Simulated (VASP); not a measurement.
# MgS (Immm) in VASP: a series of runs, part 2 of 3

VASP 6.6.1. The steps go on from the part before.

### 3 Relaxation of the atoms, PBEsol (strained cell)

INCAR reads:

```
SYSTEM = MgS
  ALGO = Normal
  EDIFF = 1E-7
  EDIFFG = -0.002
  ENCUT = 520
  GGA = PS
  GGA_COMPAT = .False.
  IBRION = 2
  ISIF = 2
  ISMEAR = 0
  LASPH = .True.
  LCHARG = .False.
  LREAL = .False.
  LWAVE = .False.
  NELM = 120
  NELMIN = 4
  NSW = 60
  PREC = Accurate
  SIGMA = 0.02
```

KPOINTS reads:

```
k-points
0
Gamma
  6 6 6
  0 0 0
```

POSCAR reads:

```
MgS
1.0
    0.0161956878      2.6010274686      2.5848317807
    2.6010274686      0.0161956878      2.5848317807
    2.6172231564      2.6172231564      0.0000000000
Mg S
1 1
Direct
    0.0000000000      0.0000000000      0.0000000000
    0.5000000000      0.5000000000      0.5000000000
```

Potentials or basis: VASP PAW PBE potentials, release 64 (Mg, S).

On the command line:

```bash
> cat potpaw_PBE.64/Mg/POTCAR potpaw_PBE.64/S/POTCAR > POTCAR
> mpirun -np 1 vasp_std > vasp.out
```

OUTCAR:

```text
SYSTEM = MgS
   EDIFF = 1E-7
   EDIFFG = -0.002
   ENCUT = 520
   GGA = PS
   IBRION = 2
   ISIF = 2
   ISMEAR = 0
   LASPH = .True.
   LREAL = .False.
   NELM = 120
   NELMIN = 4
   NSW = 60
   PREC = Accurate

 ion  position               nearest neighbor table
   1  0.000  0.000  0.000-   2 2.58   2 2.58   2 2.60   2 2.60   2 2.60   2 2.60
   2  0.500  0.500  0.500-   1 2.58   1 2.58   1 2.60   1 2.60   1 2.60   1 2.60

  LATTYP: Found a body centered orthorhombic cell.
 ALAT       =     3.6555041609
 B/A-ratio  =     1.0125313283
 C/A-ratio  =     1.4142135623

  Lattice vectors:

 A1 = (   2.6010274686,   0.0161956878,  -2.5848317807)
 A2 = (  -2.6010274686,  -0.0161956878,  -2.5848317807)
 A3 = (   0.0161956878,   2.6010274686,   2.5848317807)

Analysis of symmetry for initial positions (statically):
=====================================================================
 Subroutine PRICEL returns:
 Original cell was already a primitive cell.

 Routine SETGRP: Setting up the symmetry group for a
 body centered orthorhombic supercell.

 Subroutine GETGRP returns: Found  8 space group operations
 (whereof  8 operations were pure point group operations)
 out of a pool of  8 trial point group operations.

The static configuration has the point symmetry D_2h.

Analysis of symmetry for dynamics (positions and initial velocities):
=====================================================================
 Subroutine PRICEL returns:
 Original cell was already a primitive cell.

 Routine SETGRP: Setting up the symmetry group for a
 body centered orthorhombic supercell.

 Subroutine GETGRP returns: Found  8 space group operations
 (whereof  8 operations were pure point group operations)
 out of a pool of  8 trial point group operations.

The dynamic configuration has the point symmetry D_2h.

 Subroutine INISYM returns: Found  8 space group operations
 (whereof  8 operations are pure point group operations),
 and found     1 'primitive' translations

----------------------------------------------------------------------------------------

                                     Primitive cell

  volume of cell :      34.9732

  direct lattice vectors                    reciprocal lattice vectors
     0.016195688  2.601027469  2.584831781    -0.193436186  0.193436186  0.193436186
     2.601027469  0.016195688  2.584831781     0.193436186 -0.193436186  0.193436186
     2.617223156  2.617223156  0.000000000     0.191042173  0.191042173 -0.193436186

  length of vectors
     3.667009889  3.667009889  3.701312484     0.335041301  0.335041301  0.332282684

  position of ions in fractional coordinates (direct lattice)
     0.000000000  0.000000000  0.000000000
     0.500000000  0.500000000  0.500000000

  ion indices of the primitive-cell ions
   primitive index   ion index
                 1           1
                 2           2

----------------------------------------------------------------------------------------

 KPOINTS: k-points

Automatic generation of k-mesh.
 Grid dimensions read from file:
 generate k-points for:    6    6    6

 Generating k-lattice:

  Cartesian coordinates                     Fractional coordinates (reciprocal lattice)
    -0.032239364  0.032239364  0.032239364     0.166666667 -0.000000000  0.000000000
     0.032239364 -0.032239364  0.032239364    -0.000000000  0.166666667  0.000000000
     0.031840362  0.031840362 -0.032239364     0.000000000  0.000000000  0.166666667

  Length of vectors
     0.055840217  0.055840217  0.055380447

  Shift w.r.t. Gamma in fractional coordinates (k-lattice)
     0.000000000  0.000000000  0.000000000

 Subroutine IBZKPT returns following result:
 ===========================================

 Found     46 irreducible k-points:

 Following reciprocal coordinates:
            Coordinates               Weight
  0.000000  0.000000  0.000000      1.000000
  0.166667 -0.000000  0.000000      4.000000
  0.333333 -0.000000  0.000000      4.000000
  0.500000 -0.000000  0.000000      2.000000
  0.166667  0.166667  0.000000      2.000000
  0.333333  0.166667  0.000000      4.000000
[... 16 lines left out ...]
 -0.166667  0.333333  0.166667      4.000000
  0.500000  0.500000  0.166667      4.000000
 [... further k-points ...]
   k-points           NKPTS =     46   k-points in BZ     NKDIM =     46   number of bands    NBANDS=      8
   number of dos      NEDOS =    301   number of ions     NIONS =      2
   total plane-waves  NPLWV =  21952
   dimension x,y,z NGX =    28 NGY =   28 NGZ =   28
   dimension x,y,z NGXF=    56 NGYF=   56 NGZF=   56
   ions per type =               1   1
   NGX,Y,Z   is equivalent  to a cutoff of  12.69, 12.69, 12.58 a.u.
   NGXF,Y,Z  is equivalent  to a cutoff of  25.39, 25.39, 25.15 a.u.
 SYSTEM =  MgS
   PREC   = accura    normal or accurate (medium, high low for compatibility)
   ISTART =      0    job   : 0-new  1-cont  2-samecut
   ICHARG =      2    charge: 1-file 2-atom 10-const
   ISPIN  =      1    spin polarized calculation?
   LNONCOLLINEAR =      F non collinear calculations
   LSORBIT =      F    spin-orbit coupling
   LASPH  =      T    aspherical Exc in radial PAW
   ENCUT  =  520.0 eV  38.22 Ry    6.18 a.u.   6.82  6.82  6.88*2*pi/ulx,y,z
   NELM   =    120;   NELMIN=  4; NELMDL= -5     # of ELM steps
   EDIFF  = 0.1E-06   stopping-criterion for ELM
   LREAL  =      F    real-space projection
   EDIFFG = -.2E-02   stopping-criterion for IOM
   NSW    =     60    number of steps for IOM
   IBRION =      2    ionic relax: 0-MD 1-quasi-New 2-CG
   NFREE  =      1    steps in history (QN), initial steepest desc. (CG)
   ISIF   =      2    stress and relaxation
   ISYM   =      2    0-nonsym 1-usesym 2-fastsym
   POTIM  = 0.5000    time-step for ionic-motion
   TEBEG  =    0.0;   TEEND  =   0.0 temperature during run
   PSTRESS=    0.0 pullay stress
   NELECT =       8.0000    total number of electrons
   NUPDOWN=      -1.0000    fix difference up-down
   EMIN   =  10.00;   EMAX   =-10.00  energy-range for DOS
   EFERMI =   0.00;   METHOD = LEGACY
   ISMEAR =     0;   SIGMA  =   0.02  broadening in eV -4-tet -1-fermi 0-gaus
   EFERMI_NEDOS =   21; number of points for ismear=-14 and -15
   IALGO  =     38    algorithm
   IMIX   =      4    mixing-type and parameters
     AMIX     =   0.40;   BMIX     =  1.00
     AMIX_MAG =   1.60;   BMIX_MAG =  1.00
  volume/ion in A,a.u.               =      17.49       118.01
  Fermi-wavevector in a.u.,A,eV,Ry     =   1.001213  1.892018 13.638848  1.002427
  Thomas-Fermi vector in A             =   2.133620
   LORBIT       =      0    0 simple, 1 ext, 2 COOP (PROOUT), +10 PAW based schemes
   GGA     = PS    functional components
   LHFCALC =     F    Hartree Fock is set to
   AEXX    =    0.0000 exact exchange contribution
   IVDW    =     0    specifies the selected vdW correction
   LEPSILON=     F    determine dielectric tensor
   LRPA    =     F    only Hartree local field effects (RPA)
 conjugate gradient relaxation of ions
 non-spin polarized calculation
 Gauss-broadening in eV      SIGMA  =   0.02
  energy-cutoff  :      520.00
  volume of cell :       34.97
 maximum number of plane-waves:       951
   NGX = 13   NGY = 13   NGZ = 13

 number of electron       8.0000000 magnetization

 Free energy of the ion-electron system (eV)
  ---------------------------------------------------
  ext. energy  EPLUGINS =         0.00000000
  ---------------------------------------------------
  free energy    TOTEN  =        -9.07042077 eV

  energy without entropy =       -9.07042077  energy(sigma->0) =       -9.07042077

 E-fermi :   3.9104     XC(G=0):  -9.8649

 val. band max:        3.8068013577   @ k =   0.0000   0.0000   0.0000
 cond. band min:       6.4291370065   @ k =   0.5000   0.5000   0.0000
 fundamental gap:      2.6223356488
 Fermi energy:         3.9104241309

 k-point     1 :       0.0000    0.0000    0.0000
  band No.  band energies     occupation
      1      -8.9830      2.00000
      2       3.6941      2.00000
      3       3.7216      2.00000
      4       3.8068      2.00000
      5       7.3848      0.00000
      6      11.4626      0.00000
      7      11.6351      0.00000
      8      11.6739      0.00000
[... 243 lines left out ...]
 k-point    24 :       0.5000    0.5000    0.1667
  band No.  band energies     occupation
      1      -7.3611      2.00000
      2      -0.2774      2.00000
      3       1.3112      2.00000
      4       2.3057      2.00000
      5       7.3987      0.00000
      6       9.1482      0.00000
      7      13.7165      0.00000
      8      14.0256      0.00000

 [... further k-points ...]
[... 5 lines left out ...]
  --------------------------------------------------------------------------------------
  -------------------------------------------------------------------------------------
  Total       -0.1734733     -0.1734733     -0.0277231     -0.1453567      0.0000000      0.0000000
  in kB       -7.9470836     -7.9470836     -1.2700368     -6.6590194      0.0000000      0.0000000
  external PRESSURE =      -5.7214013 kB  Pullay stress =       0.0000000 kB

 VOLUME and BASIS-vectors are now :
 -----------------------------------------------------------------------------
  energy-cutoff  :      520.00
  volume of cell :       34.97
      direct lattice vectors                 reciprocal lattice vectors
     0.016195688  2.601027469  2.584831781    -0.193436186  0.193436186  0.193436186
     2.601027469  0.016195688  2.584831781     0.193436186 -0.193436186  0.193436186
     2.617223156  2.617223156  0.000000000     0.191042173  0.191042173 -0.193436186

 POSITION                                       TOTAL-FORCE (eV/Angst)
 -----------------------------------------------------------------------------------
      0.00000      0.00000      0.00000         0.000000      0.000000     -0.000000
      2.61722      2.61722      2.58483        -0.000000      0.000000      0.000000
 -----------------------------------------------------------------------------------
    total drift:                                0.000000      0.000000      0.000000

  FREE ENERGIE OF THE ION-ELECTRON SYSTEM (eV)
  ---------------------------------------------------
  free  energy   TOTEN  =        -9.0704207747 eV

  energy  without entropy=       -9.0704207747  energy(sigma->0) =       -9.07042077

 reached required accuracy - stopping structural energy minimisation
```

OSZICAR:

```text
N       E                     dE             d eps       ncg     rms          rms(c)
DAV:   1     0.224079653059E+02    0.22408E+02   -0.38487E+03   784   0.826E+02
DAV:   2    -0.848378795798E+01   -0.30892E+02   -0.28433E+02  1024   0.106E+02
DAV:   3    -0.943559830300E+01   -0.95181E+00   -0.95181E+00   856   0.254E+01
DAV:   4    -0.944047335926E+01   -0.48751E-02   -0.48751E-02  1192   0.209E+00
DAV:   5    -0.944048027028E+01   -0.69110E-05   -0.69110E-05   920   0.561E-02    0.413E+00
DAV:   6    -0.911501421431E+01    0.32547E+00   -0.82114E-01   784   0.443E+00    0.314E+00
DAV:   7    -0.907314837727E+01    0.41866E-01   -0.20166E-01   960   0.233E+00    0.194E+00
DAV:   8    -0.907051836614E+01    0.26300E-02   -0.86764E-03   848   0.750E-01    0.645E-01
DAV:   9    -0.907041642924E+01    0.10194E-03   -0.32412E-04   904   0.141E-01    0.244E-01
DAV:  10    -0.907041922916E+01   -0.27999E-05   -0.48091E-05   968   0.425E-02    0.545E-02
DAV:  11    -0.907042101068E+01   -0.17815E-05   -0.10346E-06  1072   0.861E-03    0.145E-02
DAV:  12    -0.907042083737E+01    0.17331E-06   -0.85086E-08   624   0.169E-03    0.446E-03
DAV:  13    -0.907042077471E+01    0.62657E-07   -0.31020E-08   496   0.105E-03
   1 F= -.90704208E+01 E0= -.90704208E+01  d E =-.907042E+01
```

CONTCAR:

```text
MgS
   1.00000000000000
     0.0161956878000000    2.6010274685999999    2.5848317807000001
     2.6010274685999999    0.0161956878000000    2.5848317807000001
     2.6172231564000001    2.6172231564000001    0.0000000000000000
  Mg              S
     1     1
Direct
     0.0000000000000000    0.0000000000000000    0.0000000000000000
     0.5000000000000000    0.5000000000000000    0.5000000000000000

  0.00000000E+00  0.00000000E+00  0.00000000E+00
  0.00000000E+00  0.00000000E+00  0.00000000E+00
```

Wall time 13 s (1 thread of Intel Xeon (Emerald Rapids), shared host); peak memory 0.16 GiB.

Results:

| Property | Result |
| --- | --- |
| Free energy | -9.0704 eV |
| Pressure after relaxing | -0.6 GPa |
| Band gap on the k mesh | 2.62 eV (least direct gap 3.58 eV) |

Stress tensor (GPa, compression positive):
```
-0.79 -0.67  0.00
-0.67 -0.79  0.00
 0.00  0.00 -0.13
```

Final structure:
```xyz
2
Lattice="0.0162 2.6010 2.5848 2.6010 0.0162 2.5848 2.6172 2.6172 0.0000" Properties=species:S:1:pos:R:3 pbc="T T T"
Mg    0.0000    0.0000    0.0000
S     2.6172    2.6172    2.5848
```

Caveat: the cell differs from its parent crystal (strained cell); the PAW data sets were made with another functional, which shifts forces and pressure a little. A k mesh can miss the band edges.

(Part 2 of 3 ends here.)
